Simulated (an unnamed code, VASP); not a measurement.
Two plane-wave programs on CrBrO

```
Cr Br O
1.0
     3.23200    0.00000    0.00000
     0.00000    3.86300    0.00000
     0.00000    0.00000    8.36000
Cr Br O
2 2 2
Direct
  0.50000 0.50000 0.10200
  0.00000 0.00000 0.89800
  0.00000 0.50000 0.32000
  0.50000 0.00000 0.68000
  0.00000 0.50000 0.96500
  0.50000 0.00000 0.03500
```

Alike in both runs: task single point; functional LDA; k mesh 6 × 5 × 3; occupations gaussian, width 0.05 eV; collinear spin; Hubbard terms Cr d U = 4.0 eV.

```csv
,VASP,unnamed code
version,VASP 6.6.1,unnamed code
potentials or method,"VASP PAW LDA potentials, release 64 (Cr_pv, Br, O)","scalar-relativistic, plane waves, PAW"
plane-wave cutoff (eV),520,420
valence electrons in the cell,50,54
```

```csv
,VASP,unnamed code,unnamed code less VASP
gap on the k mesh at the Fermi level (eV),1.34,1.00,-0.340
least direct gap on the mesh (eV),1.58,1.25,-0.326
pressure (GPa),1.6,0.3,-1.38
"traceless stress, the component that is largest in VASP (GPa)",-3.57,-3.70,-0.122
rms of the force components (eV/Å),0.437,0.401,-0.0355
net moment per atom (μB),1.00,1.00,0.000
size of the moment on the site where the two differ most (μB),2.97,2.51,-0.465
```

LDA's correlation is that of Perdew and Zunger in VASP and of Perdew and Wang (1992) in the unnamed code. Site moments also hang on the region over which each program counts them. The programs project onto different local orbitals, so the same U acts differently, and such runs can settle in different states. Atom by atom the forces differ by 0.068 eV/Å (rms over components). VASP's potentials hold 50 valence electrons a cell and the unnamed code's 54, so a difference there can come from the potentials and not from the codes.

How long it took:

- unnamed code: 4.4 s of wall time on 4 threads of an Arm Neoverse V2, started by `dft run input.yaml --threads 4 --pin off --max-ram 6144MiB --backend cpu --events-out ev --progress --plain --runs-dir out`.

Each run was timed once on a shared host, so it is rough. A run may also have computed things that aren't shown. The unnamed code was a development build. These times show the scale of the cost.
